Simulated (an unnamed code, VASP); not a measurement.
SbPt: VASP beside the unnamed code

File INCAR:

```
PREC = Accurate
ENCUT = 500
EDIFF = 1E-7
ISMEAR = 1
SIGMA = 0.0709
LREAL = F
LASPH = T
NELM = 120
ALGO = Normal
ISIF = 3
LWAVE = F
LCHARG = F
IBRION = 2
NSW = 60
EDIFFG = -0.01
GGA_COMPAT = F
NELMIN = 4
```

Contents of KPOINTS:

```
Automatic mesh
0
Gamma
  6 6 6
```

POSCAR

```
SbPt
1.0
    0.0000000000      2.8185200000      2.8185200000
    2.8185200000      0.0000000000      2.8185200000
    2.8185200000      2.8185200000      0.0000000000
Pt Sb
1 1
Direct
    0.0000000000      0.0000000000      0.0000000000
    0.5000000000      0.5000000000      0.5000000000
```

Input for the unnamed code:

```yaml
crystal:
  lattice:
    - [0.0, 2.81852, 2.81852]
    - [2.81852, 0.0, 2.81852]
    - [2.81852, 2.81852, 0.0]
  atoms:
    - { symbol: Pt, position: [0.0, 0.0, 0.0] }
    - { symbol: Sb, position: [0.5, 0.5, 0.5] }
  symmetry: { tolerance: 0.0003 }
kpoints:
  mp_grid: { grid: [6, 6, 6], shift: [0, 0, 0] }
magnetization:
  spin_polarized: false
scf:
  occupations: { method: methfessel_paxton, width: 0.0709 }
hamiltonian:
  pseudopotentials: { kind: paw }
  xc: lda
basis:
  ecutwfc: 420
output:
  forces: true
  stress: true
  eigenvalues: true
  write_density: true
  write_potential: true
  elf: true
  volumetric_format: npy
relax:
  max_steps: 40
  cell: {}
```

Alike in both runs: task relaxation of cell and atoms; functional LDA; k mesh 6 × 6 × 6; occupations methfessel-paxton of order 1, width 0.0709 eV; no spin polarisation.

```csv
,VASP,unnamed code
version,VASP 6.6.1,unnamed code
potentials or method,"VASP PAW LDA potentials, release 64 (Pt, Sb), cutoff 500 eV",PAW plane waves
valence electrons in the cell,15,33
```

VASP gave:

| Quantity | Value |
| --- | --- |
| gap on the k mesh at the Fermi level, each at its own relaxed structure (eV) | none |
| relaxed volume (Å³/atom) | 20.08 |
| relaxed length of the cell vector where the two differ most (Å) | 3.844 |

Question: What did the unnamed code give for the same quantities?

Answer: gap on the k mesh at the Fermi level, each at its own relaxed structure (eV): none; relaxed volume (Å³/atom): 20.04; relaxed length of the cell vector where the two differ most (Å): 3.841.

LDA's correlation is that of Perdew and Zunger in VASP and of Perdew and Wang (1992) in the unnamed code. A gap of «none» marks a metal or a gap that the smearing closes. VASP's potentials hold 15 valence electrons a cell and the unnamed code's 33, so a difference there can come from the potentials and not from the codes.

Spin-orbit coupling is off throughout.

Run times:

- unnamed code: 4.8 s of wall time on 1 thread of an Arm Neoverse V2, started by `dft run input.yaml --threads 1 --pin off --max-ram 2560MiB --backend cpu --events-out ev --progress --plain --runs-dir out`.

Each time is that of a single run on a shared host, so it is rough. The unnamed code's time covers its whole relaxation, of 5 steps. The unnamed code was a development build.
